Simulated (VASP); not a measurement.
# Mg: relaxation of cell and atoms with PBE

Crystal: Mg.

```xyz
4
Lattice="4.7365 -2.7115 0.0000 4.7365 2.7115 0.0000 0.0000 0.0000 5.0552" Properties=species:S:1:pos:R:3 pbc="T T T"
Mg    6.2921    1.7753    3.7914
Mg    3.1810    1.7753    3.7914
Mg    6.2921   -1.7753    1.2638
Mg    3.1810   -1.7753    1.2638
```

This cell differs from its parent crystal: atoms taken out.

```
Program                : VASP 6.6.1
Task                   : relaxation of cell and atoms
Functional             : PBE
Potentials or basis    : VASP PAW PBE potentials, release 64 (Mg)
Cutoff                 : 600 eV
k mesh                 : 8 × 8 × 8
Occupations            : gaussian, width 0.1 eV
Spin                   : no spin polarisation
Dipole correction      : no
Further INCAR settings : ALGO = Fast; EDIFF = 1e-06; IBRION = 2; EDIFFG = -0.02; NSW = 80; ISIF = 3
```

```
Relaxed volume                        : 24.41 Å³/atom
Relaxed cell                          : a = 5.958 Å, b = 5.958 Å, c = 5.256 Å, α = 90.00°, β = 90.00°, γ = 31.56°
Space group after relaxing (to 0.1 Å) : Fmmm (No. 69)
Pressure after relaxing               : 0.0 GPa
Largest force after relaxing          : 0.005 eV/Å
Band gap on the k mesh                : zero (bands 4 and 5 overlap by 2.14 eV)
```

Forces in eV/Å, atoms in the order of the input:
```
Mg   0.000  0.005  0.000
Mg   0.000  0.005  0.000
Mg   0.000 -0.005  0.000
Mg   0.000 -0.005  0.000
```

Final structure:
```yaml
crystal:
  lattice:
    - [5.73381, -1.62018, 0.00000]
    - [5.73381, 1.62018, 0.00000]
    - [0.00000, 0.00000, 5.25624]
  atoms:
    - { symbol: Mg, position: [0.38497, 0.88353, 0.75000] }
    - { symbol: Mg, position: [0.11647, 0.61503, 0.75000] }
    - { symbol: Mg, position: [0.88353, 0.38497, 0.25000] }
    - { symbol: Mg, position: [0.61503, 0.11647, 0.25000] }
```

Levels at points of the mesh, in eV from the Fermi level:
```tsv
k point	band 1	band 2	band 3	band 4	band 5	band 6	band 7	band 8
(0.00, 0.00, 0.00)	-6.66	-2.23	-2.02	-1.53	-1.12	2.25	2.77	3.35
(0.50, 0.00, 0.00)	-2.87	-2.87	-0.63	-0.63	2.01	2.01	2.35	2.35
(0.50, 0.50, 0.00)	-5.79	-5.20	-0.75	-0.27	-0.15	0.31	3.13	3.32
(0.00, 0.00, 0.50)	-5.31	-5.31	-0.90	-0.90	-0.76	-0.76	4.99	4.99
(0.50, 0.00, 0.50)	-1.66	-1.66	-1.49	-1.49	0.38	0.38	1.11	1.11
(0.50, 0.50, 0.50)	-4.45	-4.45	-3.85	-3.85	4.21	4.21	4.36	4.36
```

It took 18 min on 1 thread of Intel(R) Xeon(R) 6975P-C (Granite Rapids), on a shared host, peak memory 0.44 GiB.

Caveat: the cell differs from its parent crystal (atoms taken out); the volume moved by over 15 % at a fixed basis, so the end points are rough.
